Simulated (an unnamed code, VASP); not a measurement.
**One calculation of Pb, two programs**

The input POSCAR:

```
Pb
1.0
   -1.9796595667      1.9796595667      1.9796595667
    1.9796595667     -1.9796595667      1.9796595667
    1.9796595667      1.9796595667     -1.9796595667
Pb
1
Direct
    0.0000000000      0.0000000000      0.0000000000
```

File INCAR.step1:

```
SYSTEM = Pb
  PREC = Accurate
  ENCUT = 520
  EDIFF = 1E-5
  ISMEAR = -1
  SIGMA = 0.05
  LREAL = .FALSE.
  LASPH = .TRUE.
  NELM = 150
  ALGO = Normal
  ISIF = 2
  LWAVE = .TRUE.
  LCHARG = .FALSE.
  MAGMOM = 0 0 0
  LORBIT = 11
  LSORBIT = .TRUE.
  GGA_COMPAT = .FALSE.
  LORBMOM = .TRUE.
  GGA = PE
  NBANDS = 25
```

The input INCAR.step2:

```
SYSTEM = Pb
  PREC = Accurate
  ENCUT = 520
  EDIFF = 1E-6
  ISMEAR = -1
  SIGMA = 0.05
  LREAL = .FALSE.
  LASPH = .TRUE.
  NELM = 150
  ALGO = Normal
  ISIF = 2
  LWAVE = .FALSE.
  LCHARG = .FALSE.
  MAGMOM = 0 0 0
  LORBIT = 11
  LSORBIT = .TRUE.
  GGA_COMPAT = .FALSE.
  LORBMOM = .TRUE.
  GGA = PE
  LHFCALC = .TRUE.
  HFSCREEN = 0.2079
  PRECFOCK = Normal
  ISTART = 1
  NBANDS = 25
```

File KPOINTS:

```
regular mesh
0
G
  4 4 4
  0 0 0
```

File input:

```
crystal:
  lattice:
    - [-1.9796595667, 1.9796595667, 1.9796595667]
    - [1.9796595667, -1.9796595667, 1.9796595667]
    - [1.9796595667, 1.9796595667, -1.9796595667]
  atoms:
    - { symbol: Pb, position: [0.0, 0.0, 0.0] }
hamiltonian:
  xc: hse06
  pseudopotentials: { kind: paw_fr }
magnetization:
  noncollinear: true
  spin_orbit: true
kpoints:
  mp_grid: { grid: [4, 4, 4] }
scf:
  occupations: { method: fermi_dirac, width: 0.05 }
output:
  forces: true
  stress: true
  eigenvalues: true
  write_density: true
  write_potential: true
  elf: true
  volumetric_format: npy
```

Alike in both runs: task single point; functional HSE06; k mesh 4 × 4 × 4; occupations fermi-dirac, width 0.05 eV; non-collinear spin, spin-orbit coupling.

```csv
,VASP,unnamed code
version,VASP 6.6.1,unnamed code
potentials or method,"VASP PAW PBE potentials, release 64 (Pb_d)",unnamed-code PAW
plane-wave cutoff (eV),520,420
valence electrons in the cell,14,14
```

```tsv
	VASP	unnamed code	unnamed code less VASP
pressure (GPa)	-1.6	-1.6	+0.06
```

The k mesh is coarse, so the values compare programs but aren't converged.

Cost of the runs:

|  | VASP | unnamed code |
| --- | --- | --- |
| wall time | not given | 23 s |
| run on | 1 core | 2 threads |
| processor | Intel Xeon Platinum 8488C (Sapphire Rapids) | AMD EPYC 7R13 (Zen 3) |
| GPUs | none | 1 NVIDIA H100 GPU |
| launch command | `mpirun -np 1 vasp_ncl > vasp.out` | not recorded |

Each run was timed once on a host shared with other jobs, which can slow it. A run may also have computed things that aren't shown. The unnamed code was a development build. These times show the scale of the cost.
